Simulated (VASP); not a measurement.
Set up this calculation in VASP 6.6.1, as the native input.

```yaml
Task: single point
Functional: LDA
Potentials_or_basis: VASP PAW LDA potentials, release 64 (Hf_pv)
Cutoff: 500 eV
k_mesh: 4 × 4 × 4
Occupations: fermi-dirac, width 0.1 eV
Spin: no spin polarisation
Dipole_correction: no
Further_INCAR_settings: ALGO = Normal; EDIFF = 1e-06; NBANDS = 11
```

The structure of Hf lies in POSCAR:

```
Hf
1.0
    4.1138000000      0.0000000000      0.0000000000
    0.0000000000      4.1138000000      0.0000000000
    0.0000000000      0.0000000000      4.1138000000
Hf
1
Direct
    0.0000000000      0.0000000000      0.0000000000
```

These files were run (other wordings do the same):

INCAR

```
ALGO     = Normal         # electronic algorithm
EDIFF    = 1E-6           # SCF threshold, eV
ENCUT    = 500            # plane-wave cutoff, eV
GGA      = CA             # functional
GGA_COMPAT= F            
ISIF     = 2              # what is computed and relaxed
ISMEAR   = -1             # smearing method
LASPH    = T              # aspherical terms in the spheres
LCHARG   = F              # write CHGCAR
LREAL    = F              # projectors in reciprocal space
LWAVE    = F              # write WAVECAR
NBANDS   = 11             # bands
NELM     = 120            # most SCF steps
PREC     = Accurate       # precision mode
SIGMA    = 0.1            # smearing width, eV
```

KPOINTS

```
k-points
0
Gamma
  4 4 4
```

Potentials or basis: VASP PAW LDA potentials, release 64 (Hf_pv).

Run with:

```sh
$ cat potpaw_LDA.64/Hf_pv/POTCAR > POTCAR
$ mpirun -np 1 vasp_std > vasp.out
```

It gave:

```json
{"Pressure": "-9.8 GPa", "Band gap on the k mesh": "zero (band 5 reaches -0.48 eV, above the bottom of band 6 at -1.09 eV)"}
```

Caveat: the k points lie up to 0.38 Å⁻¹ apart; spin-orbit coupling is left out, which moves the levels of the heavy elements.

Wall time 4.9 s on 1 thread of Intel(R) Xeon(R) Platinum 8488C (Sapphire Rapids), on a shared host, peak memory 0.14 GiB.
